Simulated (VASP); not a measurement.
# Ho4S (Pm-3m) in VASP: single point with PBE

Aim: the single point of Ho4S with PBE.

All numbers are computed with VASP 6.6.1; they aren't measurements. Logs are shortened: lines on timing, memory, paths and dates and some standing lists are left out, and cuts for length are marked.

### Step 1. The cell of the first run

The structure is cubic, space group Pm-3m (No. 221). Conventional cell: a = 5.248 Å, b = 5.248 Å, c = 5.248 Å, α = 90.00°, β = 90.00°, γ = 90.00°. Ho (site symmetry 4/mmm) has 2 S at 2.62 Å within 3.5 Å. Ho (site symmetry m-3m) has 12 Ho at 3.71 Å and 8 S at 4.54 Å within 4.9 Å. S (site symmetry m-3m) has 6 Ho at 2.62 Å within 3.5 Å.

The cell was generated, and may not be a known phase.

### Step 2. Single point, PBE

Contents of INCAR:

```
  PREC = Accurate
  ENCUT = 500
  EDIFF = 1E-6
  ISMEAR = 0
  SIGMA = 0.1
  LREAL = F
  LASPH = T
  NELM = 200
  ALGO = Normal
  ISIF = 2
  LWAVE = F
  LCHARG = F
  GGA = PE
  NBANDS = 29
  GGA_COMPAT = F
  LMAXMIX = 6
```

Contents of KPOINTS:

```
regular mesh
0
Gamma
  6 6 6
```

Contents of POSCAR:

```
Ho4S
1.0
    5.2480603150      0.0000000000      0.0000000000
    0.0000000000      5.2480603150      0.0000000000
    0.0000000000      0.0000000000      5.2480603150
Ho S
4 1
Direct
    0.5000000000      0.0000000000      0.5000000000
    0.5000000000      0.5000000000      0.0000000000
    0.0000000000      0.5000000000      0.5000000000
    0.0000000000      0.0000000000      0.0000000000
    0.5000000000      0.5000000000      0.5000000000
```

Potentials or basis: VASP PAW PBE potentials, release 64 (Ho_3, S), 4f in core.

Run with:

```bash
$ cat potpaw_PBE.64/Ho_3/POTCAR potpaw_PBE.64/S/POTCAR > POTCAR
$ mpirun -np 1 vasp_std > vasp.out
```

OUTCAR:

```text
PREC = Accurate
   ENCUT = 500
   EDIFF = 1E-6
   ISMEAR = 0
   LREAL = F
   LASPH = T
   NELM = 200
   ISIF = 2
   GGA = PE

 ion  position               nearest neighbor table
   1  0.500  0.000  0.500-   5 2.62   5 2.62   4 3.71   2 3.71   2 3.71   4 3.71   2 3.71   3 3.71
                             3 3.71   2 3.71   3 3.71   4 3.71   4 3.71   3 3.71
   2  0.500  0.500  0.000-   5 2.62   5 2.62   4 3.71   1 3.71   1 3.71   3 3.71   3 3.71   1 3.71
                             4 3.71   1 3.71   3 3.71   4 3.71   3 3.71   4 3.71
   3  0.000  0.500  0.500-   5 2.62   5 2.62   4 3.71   1 3.71   2 3.71   4 3.71   1 3.71   4 3.71
                             4 3.71   1 3.71   2 3.71   2 3.71   2 3.71   1 3.71
   4  0.000  0.000  0.000-   1 3.71   2 3.71   3 3.71   1 3.71   3 3.71   2 3.71   3 3.71   3 3.71
                             1 3.71   2 3.71   1 3.71   2 3.71
   5  0.500  0.500  0.500-   1 2.62   2 2.62   3 2.62   2 2.62   1 2.62   3 2.62

  LATTYP: Found a simple cubic cell.
 ALAT       =     5.2480603150

  Lattice vectors:

 A1 = (   5.2480603150,   0.0000000000,   0.0000000000)
 A2 = (   0.0000000000,   5.2480603150,   0.0000000000)
 A3 = (   0.0000000000,   0.0000000000,   5.2480603150)

Analysis of symmetry for initial positions (statically):
=====================================================================
 Subroutine PRICEL returns:
 Original cell was already a primitive cell.

 Routine SETGRP: Setting up the symmetry group for a
 simple cubic supercell.

 Subroutine GETGRP returns: Found 48 space group operations
 (whereof 48 operations were pure point group operations)
 out of a pool of 48 trial point group operations.

The static configuration has the point symmetry O_h .

Analysis of symmetry for dynamics (positions and initial velocities):
=====================================================================
 Subroutine PRICEL returns:
 Original cell was already a primitive cell.

 Routine SETGRP: Setting up the symmetry group for a
 simple cubic supercell.

 Subroutine GETGRP returns: Found 48 space group operations
 (whereof 48 operations were pure point group operations)
 out of a pool of 48 trial point group operations.

The dynamic configuration has the point symmetry O_h .

 Subroutine INISYM returns: Found 48 space group operations
 (whereof 48 operations are pure point group operations),
 and found     1 'primitive' translations

----------------------------------------------------------------------------------------

                                     Primitive cell

  volume of cell :     144.5428

  direct lattice vectors                    reciprocal lattice vectors
     5.248060315  0.000000000  0.000000000     0.190546591  0.000000000  0.000000000
     0.000000000  5.248060315  0.000000000     0.000000000  0.190546591  0.000000000
     0.000000000  0.000000000  5.248060315     0.000000000  0.000000000  0.190546591

  length of vectors
     5.248060315  5.248060315  5.248060315     0.190546591  0.190546591  0.190546591

  position of ions in fractional coordinates (direct lattice)
     0.500000000  0.000000000  0.500000000
     0.500000000  0.500000000  0.000000000
     0.000000000  0.500000000  0.500000000
     0.000000000  0.000000000  0.000000000
     0.500000000  0.500000000  0.500000000

  ion indices of the primitive-cell ions
   primitive index   ion index
                 1           1
                 2           2
                 3           3
                 4           4
                 5           5

----------------------------------------------------------------------------------------

 KPOINTS: regular mesh

Automatic generation of k-mesh.
 Grid dimensions read from file:
 generate k-points for:    6    6    6

 Generating k-lattice:

  Cartesian coordinates                     Fractional coordinates (reciprocal lattice)
     0.031757765  0.000000000  0.000000000     0.166666667  0.000000000  0.000000000
     0.000000000  0.031757765  0.000000000     0.000000000  0.166666667  0.000000000
     0.000000000  0.000000000  0.031757765     0.000000000  0.000000000  0.166666667

  Length of vectors
     0.031757765  0.031757765  0.031757765

  Shift w.r.t. Gamma in fractional coordinates (k-lattice)
     0.000000000  0.000000000  0.000000000

 Subroutine IBZKPT returns following result:
 ===========================================

 Found     20 irreducible k-points:

 Following reciprocal coordinates:
            Coordinates               Weight
  0.000000  0.000000  0.000000      1.000000
  0.166667  0.000000  0.000000      6.000000
  0.333333  0.000000  0.000000      6.000000
  0.500000  0.000000  0.000000      3.000000
  0.166667  0.166667  0.000000     12.000000
  0.333333  0.166667  0.000000     24.000000
[... 12 lines left out ...]
  0.500000  0.500000  0.333333      6.000000
  0.500000  0.500000  0.500000      1.000000
   k-points           NKPTS =     20   k-points in BZ     NKDIM =     20   number of bands    NBANDS=     29
   number of dos      NEDOS =    301   number of ions     NIONS =      5
   total plane-waves  NPLWV =  64000
   dimension x,y,z NGX =    40 NGY =   40 NGZ =   40
   dimension x,y,z NGXF=    80 NGYF=   80 NGZF=   80
   ions per type =               4   1
   NGX,Y,Z   is equivalent  to a cutoff of  12.67, 12.67, 12.67 a.u.
   NGXF,Y,Z  is equivalent  to a cutoff of  25.34, 25.34, 25.34 a.u.
 SYSTEM =  unknown system
   PREC   = accura    normal or accurate (medium, high low for compatibility)
   ISTART =      0    job   : 0-new  1-cont  2-samecut
   ICHARG =      2    charge: 1-file 2-atom 10-const
   ISPIN  =      1    spin polarized calculation?
   LNONCOLLINEAR =      F non collinear calculations
   LSORBIT =      F    spin-orbit coupling
   LASPH  =      T    aspherical Exc in radial PAW
   ENCUT  =  500.0 eV  36.75 Ry    6.06 a.u.   9.57  9.57  9.57*2*pi/ulx,y,z
   NELM   =    200;   NELMIN=  2; NELMDL= -5     # of ELM steps
   EDIFF  = 0.1E-05   stopping-criterion for ELM
   LREAL  =      F    real-space projection
   EDIFFG = 0.1E-04   stopping-criterion for IOM
   NSW    =      0    number of steps for IOM
   IBRION =     -1    ionic relax: 0-MD 1-quasi-New 2-CG
   NFREE  =      0    steps in history (QN), initial steepest desc. (CG)
   ISIF   =      2    stress and relaxation
   ISYM   =      2    0-nonsym 1-usesym 2-fastsym
   POTIM  = 0.5000    time-step for ionic-motion
   TEBEG  =    0.0;   TEEND  =   0.0 temperature during run
   PSTRESS=    0.0 pullay stress
   NELECT =      42.0000    total number of electrons
   NUPDOWN=      -1.0000    fix difference up-down
   EMIN   =  10.00;   EMAX   =-10.00  energy-range for DOS
   EFERMI =   0.00;   METHOD = LEGACY
   ISMEAR =     0;   SIGMA  =   0.10  broadening in eV -4-tet -1-fermi 0-gaus
   EFERMI_NEDOS =   21; number of points for ismear=-14 and -15
   IALGO  =     38    algorithm
   IMIX   =      4    mixing-type and parameters
     AMIX     =   0.40;   BMIX     =  1.00
     AMIX_MAG =   1.60;   BMIX_MAG =  1.00
  volume/ion in A,a.u.               =      28.91       195.08
  Fermi-wavevector in a.u.,A,eV,Ry     =   1.084324  2.049075 15.997169  1.175759
  Thomas-Fermi vector in A             =   2.220411
   LORBIT       =      0    0 simple, 1 ext, 2 COOP (PROOUT), +10 PAW based schemes
   GGA     = PE    functional components
   LHFCALC =     F    Hartree Fock is set to
   AEXX    =    0.0000 exact exchange contribution
   IVDW    =     0    specifies the selected vdW correction
   LEPSILON=     F    determine dielectric tensor
   LRPA    =     F    only Hartree local field effects (RPA)
 non-spin polarized calculation
 Gauss-broadening in eV      SIGMA  =   0.10
  energy-cutoff  :      500.00
  volume of cell :      144.54
 maximum number of plane-waves:      3743
 NGX is ok and might be reduce to    40
   NGX = 19   NGY = 19   NGZ = 19

 number of electron      42.0000004 magnetization

 Free energy of the ion-electron system (eV)
  ---------------------------------------------------
  ext. energy  EPLUGINS =         0.00000000
  ---------------------------------------------------
  free energy    TOTEN  =       -25.37148414 eV

  energy without entropy =      -25.32568703  energy(sigma->0) =      -25.34858559

 E-fermi :   3.3519     XC(G=0):  -9.7813

 val. band max:        3.3486222794   @ k =   0.5000   0.3333   0.0000
 cond. band min:       3.3599173433   @ k =   0.5000   0.0000   0.0000
 fundamental gap:      0.0112950639
 Fermi energy:         3.3519471947

 k-point     1 :       0.0000    0.0000    0.0000
  band No.  band energies     occupation
      1     -21.0236      2.00000
      2     -21.0236      2.00000
      3     -21.0236      2.00000
      4     -20.7012      2.00000
      5     -20.7012      2.00000
      6     -20.7012      2.00000
[... 21 lines left out ...]
     28       6.4669      0.00000
     29       6.4669      0.00000

 k-point     2 :       0.1667    0.0000    0.0000
  band No.  band energies     occupation
      1     -21.0177      2.00000
      2     -21.0177      2.00000
      3     -21.0152      2.00000
      4     -20.6979      2.00000
      5     -20.6965      2.00000
      6     -20.6965      2.00000
[... 21 lines left out ...]
     28       6.1635      0.00000
     29       6.1718      0.00000

 k-point     3 :       0.3333    0.0000    0.0000
  band No.  band energies     occupation
      1     -21.0056      2.00000
      2     -21.0056      2.00000
      3     -20.9981      2.00000
      4     -20.6870      2.00000
      5     -20.6870      2.00000
      6     -20.6827      2.00000
[... 21 lines left out ...]
     28       6.0209      0.00000
     29       6.0493      0.00000

 k-point     4 :       0.5000    0.0000    0.0000
  band No.  band energies     occupation
      1     -20.9993      2.00000
      2     -20.9993      2.00000
      3     -20.9894      2.00000
      4     -20.6823      2.00000
      5     -20.6823      2.00000
      6     -20.6649      2.00000
[... 469 lines left out ...]
     28       5.4903      0.00000
     29       6.4460      0.00000

 k-point    19 :       0.5000    0.5000    0.3333
  band No.  band energies     occupation
      1     -21.0338      2.00000
      2     -21.0338      2.00000
      3     -21.0283      2.00000
      4     -21.0122      2.00000
      5     -20.5832      2.00000
      6     -20.5628      2.00000
[... 21 lines left out ...]
     28       5.2951      0.00000
     29       7.2110      0.00000

 k-point    20 :       0.5000    0.5000    0.5000
  band No.  band energies     occupation
      1     -21.0473      2.00000
      2     -21.0412      2.00000
      3     -21.0412      2.00000
      4     -21.0412      2.00000
      5     -20.5698      2.00000
      6     -20.5698      2.00000
[... 21 lines left out ...]
     28       5.1474      0.00000
     29       7.8269      0.00000

------------------------ aborting loop because EDIFF is reached ----------------------------------------

  FORCE on cell =-STRESS in cart. coord.  units (eV):
  Direction    XX          YY          ZZ          XY          YZ          ZX
  --------------------------------------------------------------------------------------
  -------------------------------------------------------------------------------------
  Total        0.4180473      0.4180473      0.4180473      0.0000000      0.0000000      0.0000000
  in kB        4.6338240      4.6338240      4.6338240      0.0000000      0.0000000      0.0000000
  external PRESSURE =       4.6338240 kB  Pullay stress =       0.0000000 kB

 VOLUME and BASIS-vectors are now :
 -----------------------------------------------------------------------------
  energy-cutoff  :      500.00
  volume of cell :      144.54
      direct lattice vectors                 reciprocal lattice vectors
     5.248060315  0.000000000  0.000000000     0.190546591  0.000000000  0.000000000
     0.000000000  5.248060315  0.000000000     0.000000000  0.190546591  0.000000000
     0.000000000  0.000000000  5.248060315     0.000000000  0.000000000  0.190546591

 POSITION                                       TOTAL-FORCE (eV/Angst)
 -----------------------------------------------------------------------------------
      2.62403      0.00000      2.62403         0.000000      0.000000      0.000000
      2.62403      2.62403      0.00000         0.000000      0.000000      0.000000
      0.00000      2.62403      2.62403         0.000000      0.000000      0.000000
      0.00000      0.00000      0.00000         0.000000      0.000000      0.000000
      2.62403      2.62403      2.62403         0.000000      0.000000      0.000000
 -----------------------------------------------------------------------------------
    total drift:                               -0.000000     -0.000000     -0.000000

  FREE ENERGIE OF THE ION-ELECTRON SYSTEM (eV)
  ---------------------------------------------------
  free  energy   TOTEN  =       -25.3714841384 eV

  energy  without entropy=      -25.3256870344  energy(sigma->0) =      -25.34858559
```

It took 32 s on 1 thread of Intel Xeon 6975P-C (Granite Rapids), shared host; peak memory 0.27 GiB.

What came out:

| Item | Value |
| --- | --- |
| Free energy | -25.3715 eV |
| Pressure | 0.5 GPa |
| Band gap on the k mesh | zero (bands 21 and 22 overlap by 1.44 eV) |

Caveat: spin-orbit coupling is left out, which moves the levels of the heavy elements; the 4f electrons are frozen in the core, so they carry no moment and show no levels; the run has no spin polarisation.
